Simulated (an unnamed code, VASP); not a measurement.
# Al3H: VASP beside the unnamed code

```xyz
4
Lattice="3.9008 0.0000 0.0000 0.0000 3.9008 0.0000 0.0000 0.0000 3.9008" Properties=species:S:1:pos:R:3 pbc="T T T"
Al    0.0000    1.9504    1.9504
Al    1.9504    0.0000    1.9504
Al    1.9504    1.9504    0.0000
H     0.0000    0.0000    0.0000
```

Alike in both runs: functional PBE; k mesh 12 × 12 × 12; occupations gaussian, width 0.1 eV; no spin polarisation.

The unnamed code relaxed the structure, and its values are those at the end. VASP's run is a single point on that final structure, the one shown.

```csv
,VASP,unnamed code
version,VASP 6.6.1,unnamed code
potentials or method,"VASP PAW PBE potentials, release 64 (Al, H)","scalar-relativistic, plane waves, PAW"
plane-wave cutoff (eV),520,420
valence electrons in the cell,10,10
```

The unnamed code gave:

| Property | Result |
| --- | --- |
| gap on the k mesh at the Fermi level (eV) | none |
| pressure (GPa) | 0.0 |

Question: What did VASP give for the same quantities?

Answer: gap on the k mesh at the Fermi level (eV): none; pressure (GPa): -0.1.

A gap of «none» marks a metal or a gap that the smearing closes.

How long it took:

- unnamed code: 7.2 s of wall time on 1 thread of an AMD EPYC 7B13 (Zen 3), started by `dft run input.yaml --threads 1 --pin off --max-ram 2560MiB --backend cpu --events-out ev --progress --plain --runs-dir out`.

Each time is that of a single run on a host shared with other jobs, which can slow it. The unnamed code's time covers its whole relaxation, of 3 steps. The unnamed code was a development build.
